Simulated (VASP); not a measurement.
# Ca2Sc (P6/mmm) in VASP: notebook

Runs on Ca2Sc. Level: PBE. Tasks: single point, relaxation of cell and atoms.

All numbers are computed with VASP 6.6.1; they aren't measurements. Logs are shortened: lines on timing, memory, paths and dates and some standing lists are left out, and cuts for length are marked.

## Step 1: The cell of the first run

The structure is hexagonal, space group P6/mmm (No. 191). Conventional cell: a = 5.897 Å, b = 5.897 Å, c = 3.423 Å, α = 90.00°, β = 90.00°, γ = 120.00°. Ca (site symmetry -6m2) has 5 Ca at 3.40 to 3.42 Å and 6 Sc at 3.81 Å within 4.5 Å. Within 4.5 Å of Sc (site symmetry 6/mmm) lie 2 Sc at 3.42 Å and 12 Ca at 3.81 Å.

The cell was generated, and may not be a known phase.

## Step 2: Single point, PBE

Contents of INCAR:

```
PREC = Accurate
ENCUT = 520
EDIFF = 1E-6
ISMEAR = 0
SIGMA = 0.1
LREAL = F
LASPH = T
NELM = 100
ALGO = Normal
ISIF = 2
LWAVE = F
LCHARG = F
GGA = PE
NBANDS = 22
```

Contents of KPOINTS:

```
Automatic mesh
0
Gamma
  9 9 14
```

Contents of POSCAR:

```
Ca2Sc
1.0
    5.8968627337      0.0000000000      0.0000000000
   -2.9484313669      5.1068329301      0.0000000000
    0.0000000000      0.0000000000      3.4225733555
Ca Sc
2 1
Direct
    0.3333333333      0.6666666667      0.5000000000
    0.6666666667      0.3333333333      0.5000000000
    0.0000000000      0.0000000000      0.0000000000
```

Potentials or basis: VASP PAW PBE potentials, release 64 (Ca_sv, Sc_sv).

Command:

```
cat potpaw_PBE.64/Ca_sv/POTCAR potpaw_PBE.64/Sc_sv/POTCAR > POTCAR
mpirun -np 1 vasp_std > vasp.out
```

OUTCAR:

```text
PREC = Accurate
   ENCUT = 520
   EDIFF = 1E-6
   ISMEAR = 0
   LREAL = F
   LASPH = T
   NELM = 100
   ISIF = 2
   GGA = PE

 ion  position               nearest neighbor table
   1  0.333  0.667  0.500-
   2  0.667  0.333  0.500-
   3  0.000  0.000  0.000-

  LATTYP: Found a hexagonal cell.
 ALAT       =     5.8968627337
 C/A-ratio  =     0.5804058039

  Lattice vectors:

 A1 = (   5.8968627337,   0.0000000000,   0.0000000000)
 A2 = (  -2.9484313669,   5.1068329301,   0.0000000000)
 A3 = (   0.0000000000,   0.0000000000,   3.4225733555)

Analysis of symmetry for initial positions (statically):
=====================================================================
 Subroutine PRICEL returns:
 Original cell was already a primitive cell.

 Routine SETGRP: Setting up the symmetry group for a
 hexagonal supercell.

 Subroutine GETGRP returns: Found 24 space group operations
 (whereof 24 operations were pure point group operations)
 out of a pool of 24 trial point group operations.

The static configuration has the point symmetry D_6h.

Analysis of symmetry for dynamics (positions and initial velocities):
=====================================================================
 Subroutine PRICEL returns:
 Original cell was already a primitive cell.

 Routine SETGRP: Setting up the symmetry group for a
 hexagonal supercell.

 Subroutine GETGRP returns: Found 24 space group operations
 (whereof 24 operations were pure point group operations)
 out of a pool of 24 trial point group operations.

The dynamic configuration has the point symmetry D_6h.

 Subroutine INISYM returns: Found 24 space group operations
 (whereof 24 operations are pure point group operations),
 and found     1 'primitive' translations

----------------------------------------------------------------------------------------

                                     Primitive cell

  volume of cell :     103.0684

  direct lattice vectors                    reciprocal lattice vectors
     5.896862734  0.000000000  0.000000000     0.169581699  0.097908039  0.000000000
    -2.948431367  5.106832930  0.000000000     0.000000000  0.195816079  0.000000000
     0.000000000  0.000000000  3.422573355     0.000000000  0.000000000  0.292177814

  length of vectors
     5.896862734  5.896862734  3.422573355     0.195816079  0.195816079  0.292177814

  position of ions in fractional coordinates (direct lattice)
     0.333333333  0.666666667  0.500000000
     0.666666667  0.333333333  0.500000000
     0.000000000  0.000000000  0.000000000

  ion indices of the primitive-cell ions
   primitive index   ion index
                 1           1
                 2           2
                 3           3

----------------------------------------------------------------------------------------

 KPOINTS: Automatic mesh

Automatic generation of k-mesh.
 Grid dimensions read from file:
 generate k-points for:    9    9   14

 Generating k-lattice:

  Cartesian coordinates                     Fractional coordinates (reciprocal lattice)
     0.018842411  0.010878671  0.000000000     0.111111111  0.000000000  0.000000000
     0.000000000  0.021757342  0.000000000     0.000000000  0.111111111  0.000000000
     0.000000000  0.000000000  0.020869844     0.000000000  0.000000000  0.071428571

  Length of vectors
     0.021757342  0.021757342  0.020869844

  Shift w.r.t. Gamma in fractional coordinates (k-lattice)
     0.000000000  0.000000000  0.000000000

 Subroutine IBZKPT returns following result:
 ===========================================

 Found     96 irreducible k-points:

 Following reciprocal coordinates:
            Coordinates               Weight
  0.000000  0.000000  0.000000      1.000000
  0.111111  0.000000  0.000000      6.000000
  0.222222  0.000000  0.000000      6.000000
  0.333333 -0.000000  0.000000      6.000000
  0.444444  0.000000  0.000000      6.000000
  0.111111  0.111111  0.000000      6.000000
[... 16 lines left out ...]
  0.333333  0.222222  0.071429     24.000000
  0.333333  0.333333  0.071429      4.000000
 [... further k-points ...]
   k-points           NKPTS =     96   k-points in BZ     NKDIM =     96   number of bands    NBANDS=     22
   number of dos      NEDOS =    301   number of ions     NIONS =      3
   total plane-waves  NPLWV =  64512
   dimension x,y,z NGX =    48 NGY =   48 NGZ =   28
   dimension x,y,z NGXF=    96 NGYF=   96 NGZF=   56
   ions per type =               2   1
   NGX,Y,Z   is equivalent  to a cutoff of  13.53, 13.53, 13.60 a.u.
   NGXF,Y,Z  is equivalent  to a cutoff of  27.06, 27.06, 27.20 a.u.
 SYSTEM =  unknown system
   PREC   = accura    normal or accurate (medium, high low for compatibility)
   ISTART =      0    job   : 0-new  1-cont  2-samecut
   ICHARG =      2    charge: 1-file 2-atom 10-const
   ISPIN  =      1    spin polarized calculation?
   LNONCOLLINEAR =      F non collinear calculations
   LSORBIT =      F    spin-orbit coupling
   LASPH  =      T    aspherical Exc in radial PAW
   ENCUT  =  520.0 eV  38.22 Ry    6.18 a.u.  10.96 10.96  6.36*2*pi/ulx,y,z
   NELM   =    100;   NELMIN=  2; NELMDL= -5     # of ELM steps
   EDIFF  = 0.1E-05   stopping-criterion for ELM
   LREAL  =      F    real-space projection
   EDIFFG = 0.1E-04   stopping-criterion for IOM
   NSW    =      0    number of steps for IOM
   IBRION =     -1    ionic relax: 0-MD 1-quasi-New 2-CG
   NFREE  =      0    steps in history (QN), initial steepest desc. (CG)
   ISIF   =      2    stress and relaxation
   ISYM   =      2    0-nonsym 1-usesym 2-fastsym
   POTIM  = 0.5000    time-step for ionic-motion
   TEBEG  =    0.0;   TEEND  =   0.0 temperature during run
   PSTRESS=    0.0 pullay stress
   NELECT =      31.0000    total number of electrons
   NUPDOWN=      -1.0000    fix difference up-down
   EMIN   =  10.00;   EMAX   =-10.00  energy-range for DOS
   EFERMI =   0.00;   METHOD = LEGACY
   ISMEAR =     0;   SIGMA  =   0.10  broadening in eV -4-tet -1-fermi 0-gaus
   EFERMI_NEDOS =   21; number of points for ismear=-14 and -15
   IALGO  =     38    algorithm
   IMIX   =      4    mixing-type and parameters
     AMIX     =   0.40;   BMIX     =  1.00
     AMIX_MAG =   1.60;   BMIX_MAG =  1.00
  volume/ion in A,a.u.               =      34.36       231.85
  Fermi-wavevector in a.u.,A,eV,Ry     =   1.096866  2.072776 16.369374  1.203115
  Thomas-Fermi vector in A             =   2.233216
   LORBIT       =      0    0 simple, 1 ext, 2 COOP (PROOUT), +10 PAW based schemes
   GGA     = PE    functional components
   LHFCALC =     F    Hartree Fock is set to
   AEXX    =    0.0000 exact exchange contribution
   IVDW    =     0    specifies the selected vdW correction
   LEPSILON=     F    determine dielectric tensor
   LRPA    =     F    only Hartree local field effects (RPA)
 non-spin polarized calculation
 Gauss-broadening in eV      SIGMA  =   0.10
  energy-cutoff  :      520.00
  volume of cell :      103.07
 maximum number of plane-waves:      2799
 NGX is ok and might be reduce to    48

 number of electron      31.0000000 magnetization

 Free energy of the ion-electron system (eV)
  ---------------------------------------------------
  ext. energy  EPLUGINS =         0.00000000
  ---------------------------------------------------
  free energy    TOTEN  =        -9.29223639 eV

  energy without entropy =       -9.24993137  energy(sigma->0) =       -9.27108388

 E-fermi :   2.5682     XC(G=0):  -8.4663

 val. band max:        2.5677839683   @ k =   0.3333  -0.0000   0.4286
 cond. band min:       2.5712386441   @ k =   0.3333  -0.0000   0.5000
 fundamental gap:      0.0034546758
 Fermi energy:         2.5681553857

 k-point     1 :       0.0000    0.0000    0.0000
  band No.  band energies     occupation
      1     -47.7030      2.00000
      2     -38.9538      2.00000
      3     -38.9135      2.00000
      4     -26.3104      2.00000
      5     -26.3104      2.00000
      6     -26.2211      2.00000
[... 14 lines left out ...]
     21       4.4916      0.00000
     22       4.4922      0.00000

 k-point     2 :       0.1111    0.0000    0.0000
  band No.  band energies     occupation
      1     -47.7030      2.00000
      2     -38.9527      2.00000
      3     -38.9146      2.00000
      4     -26.3104      2.00000
      5     -26.3104      2.00000
      6     -26.2211      2.00000
[... 14 lines left out ...]
     21       4.4818      0.00000
     22       4.4881      0.00000

 k-point     3 :       0.2222    0.0000    0.0000
  band No.  band energies     occupation
      1     -47.7030      2.00000
      2     -38.9497      2.00000
      3     -38.9177      2.00000
      4     -26.3105      2.00000
      5     -26.3104      2.00000
      6     -26.2211      2.00000
[... 14 lines left out ...]
     21       4.4610      0.00000
     22       4.5555      0.00000

 k-point     4 :       0.3333   -0.0000    0.0000
  band No.  band energies     occupation
      1     -47.7030      2.00000
      2     -38.9453      2.00000
      3     -38.9221      2.00000
      4     -26.3105      2.00000
      5     -26.3104      2.00000
      6     -26.2211      2.00000
[... 14 lines left out ...]
     21       4.2593      0.00000
     22       4.4328      0.00000

 k-point     5 :       0.4444    0.0000    0.0000
  band No.  band energies     occupation
      1     -47.7030      2.00000
      2     -38.9412      2.00000
      3     -38.9262      2.00000
      4     -26.3106      2.00000
      5     -26.3104      2.00000
      6     -26.2211      2.00000
[... 417 lines left out ...]
 k-point    22 :       0.2222    0.2222    0.0714
  band No.  band energies     occupation
      1     -47.7025      2.00000
      2     -38.9415      2.00000
      3     -38.9234      2.00000
      4     -26.3099      2.00000
      5     -26.3098      2.00000
      6     -26.2272      2.00000
[... 14 lines left out ...]
     21       4.2622      0.00000
     22       4.5026      0.00000

 k-point    23 :       0.3333    0.2222    0.0714
  band No.  band energies     occupation
      1     -47.7025      2.00000
      2     -38.9371      2.00000
      3     -38.9279      2.00000
      4     -26.3099      2.00000
      5     -26.3098      2.00000
      6     -26.2272      2.00000
[... 14 lines left out ...]
     21       4.2423      0.00000
     22       4.5266      0.00000

 k-point    24 :       0.3333    0.3333    0.0714
  band No.  band energies     occupation
      1     -47.7025      2.00000
      2     -38.9325      2.00000
      3     -38.9325      2.00000
      4     -26.3099      2.00000
      5     -26.3099      2.00000
      6     -26.2272      2.00000
[... 14 lines left out ...]
     21       4.1551      0.00000
     22       4.5575      0.00000

 [... further k-points ...]

------------------------ aborting loop because EDIFF is reached ----------------------------------------

  FORCE on cell =-STRESS in cart. coord.  units (eV):
  Direction    XX          YY          ZZ          XY          YZ          ZX
  --------------------------------------------------------------------------------------
  -------------------------------------------------------------------------------------
  Total       -0.0080134     -0.0080134      0.0395447      0.0000000     -0.0000000      0.0000000
  in kB       -0.1245661     -0.1245661      0.6147151      0.0000000     -0.0000000      0.0000000
  external PRESSURE =       0.1218610 kB  Pullay stress =       0.0000000 kB

 VOLUME and BASIS-vectors are now :
 -----------------------------------------------------------------------------
  energy-cutoff  :      520.00
  volume of cell :      103.07
      direct lattice vectors                 reciprocal lattice vectors
     5.896862734  0.000000000  0.000000000     0.169581699  0.097908039  0.000000000
    -2.948431367  5.106832930  0.000000000     0.000000000  0.195816079  0.000000000
     0.000000000  0.000000000  3.422573355     0.000000000  0.000000000  0.292177814

 POSITION                                       TOTAL-FORCE (eV/Angst)
 -----------------------------------------------------------------------------------
     -0.00000      3.40456      1.71129         0.000000      0.000000      0.000000
      2.94843      1.70228      1.71129        -0.000000      0.000000      0.000000
      0.00000      0.00000      0.00000         0.000000      0.000000      0.000000
 -----------------------------------------------------------------------------------
    total drift:                               -0.000000      0.000000     -0.000000

  FREE ENERGIE OF THE ION-ELECTRON SYSTEM (eV)
  ---------------------------------------------------
  free  energy   TOTEN  =        -9.2922363901 eV

  energy  without entropy=       -9.2499313663  energy(sigma->0) =       -9.27108388
```

Run time: 2.6 min. Hardware: 1 thread of Intel Xeon 6975P-C (Granite Rapids), shared host; peak memory 0.38 GiB.

Results:

| Quantity | Value |
| --- | --- |
| Free energy | -9.2922 eV |
| Pressure | 0.0 GPa |
| Band gap on the k mesh | zero (an odd number of electrons rules out a gap without spin polarisation) |

Levels at points of the mesh, in eV from the Fermi level:
```
           k point  band 11  band 12  band 13  band 14  band 15  band 16  band 17  band 18  band 19  band 20
(0.00, 0.00, 0.00)   -22.42   -22.38    -4.41    -0.45    -0.06    -0.06     0.09     0.09     1.04     1.69
(0.00, 0.00, 0.50)   -22.40   -22.40    -1.30    -1.20    -0.22    -0.22    -0.14    -0.14     1.96     1.96
```

## Step 3: Relaxation of cell and atoms, PBE

This run uses another cell than the first one, of 33.93 Å³/atom.

Contents of INCAR:

```
SYSTEM = Ca2Sc
PREC = Accurate
ENCUT = 600
EDIFF = 1E-6
ISMEAR = 0
SIGMA = 0.1
LREAL = .False.
LASPH = .True.
NELM = 100
ALGO = Normal
ISIF = 3
LWAVE = .False.
LCHARG = .False.
GGA = PE
IBRION = 2
NSW = 100
EDIFFG = -0.01
```

Contents of KPOINTS:

```
regular mesh
0
Gamma
  9 9 14
  0 0 0
```

Contents of POSCAR:

```
Ca2Sc
1.0
    5.9051632482      0.0000000000      0.0000000000
   -2.9525816241      5.1140213864      0.0000000000
    0.0000000000      0.0000000000      3.3707895875
Ca Sc
2 1
Direct
    0.3333333333      0.6666666667      0.5000000000
    0.6666666667      0.3333333333      0.5000000000
    0.0000000000      0.0000000000      0.0000000000
```

Potentials or basis: VASP PAW PBE potentials, release 64 (Ca_sv, Sc_sv).

Command:

```
cat potpaw_PBE.64/Ca_sv/POTCAR potpaw_PBE.64/Sc_sv/POTCAR > POTCAR
mpirun -np 1 vasp_std > vasp.out
```

It took 8.3 min on 1 thread of Intel Xeon 6975P-C (Granite Rapids), shared host; peak memory 0.42 GiB.

The run converged. Its results:

- Free energy: -9.2921 eV
- Relaxed volume: 34.39 Å³/atom
- Relaxed cell: a = 5.895 Å, b = 5.895 Å, c = 3.428 Å, α = 90.00°, β = 90.00°, γ = 120.00°
- Space group after relaxing (to 0.1 Å): P6/mmm (No. 191)
- Energy gained by relaxing: 1.4 meV/atom
- Ionic steps: 6
- Pressure after relaxing: 0.0 GPa
- Band gap on the k mesh: zero (an odd number of electrons rules out a gap without spin polarisation)

Step by step:
```tsv
step	energy change (eV)	largest force (eV/Å)	pressure (GPa)	volume (Å³)
1	0.0000	0.0000	0.33	101.79
2	-0.0031	0.0000	0.08	102.83
3	-0.0038	0.0000	-0.12	103.77
4	-0.0038	0.0000	-0.09	103.63
5	-0.0041	0.0000	-0.04	103.38
6	-0.0042	0.0000	0.01	103.17
```

Final structure:
```cif
data_structure
_symmetry_space_group_name_H-M 'P 1'
_symmetry_Int_Tables_number 1
_cell_length_a 5.8952
_cell_length_b 5.8952
_cell_length_c 3.4278
_cell_angle_alpha 90.000
_cell_angle_beta 90.000
_cell_angle_gamma 120.000
_cell_volume 103.17
loop_
_atom_site_label
_atom_site_type_symbol
_atom_site_fract_x
_atom_site_fract_y
_atom_site_fract_z
_atom_site_occupancy
Ca1 Ca 0.33333 0.66667 0.50000 1
Ca2 Ca 0.66667 0.33333 0.50000 1
Sc1 Sc 0.00000 0.00000 0.00000 1
```

Levels at points of the mesh, in eV from the Fermi level:
| k point | band 11 | band 12 | band 13 | band 14 | band 15 | band 16 | band 17 | band 18 | band 19 |
| --- | --- | --- | --- | --- | --- | --- | --- | --- | --- |
| (0.00, 0.00, 0.00) | -22.42 | -22.38 | -4.40 | -0.44 | -0.06 | -0.06 | 0.09 | 0.09 | 1.04 |
| (0.00, 0.00, 0.50) | -22.40 | -22.40 | -1.30 | -1.21 | -0.22 | -0.22 | -0.14 | -0.14 | 1.96 |

(Part 1 of 2 ends here.)

The gap in the log of VASP goes by the Fermi energy; the results here count the filled bands.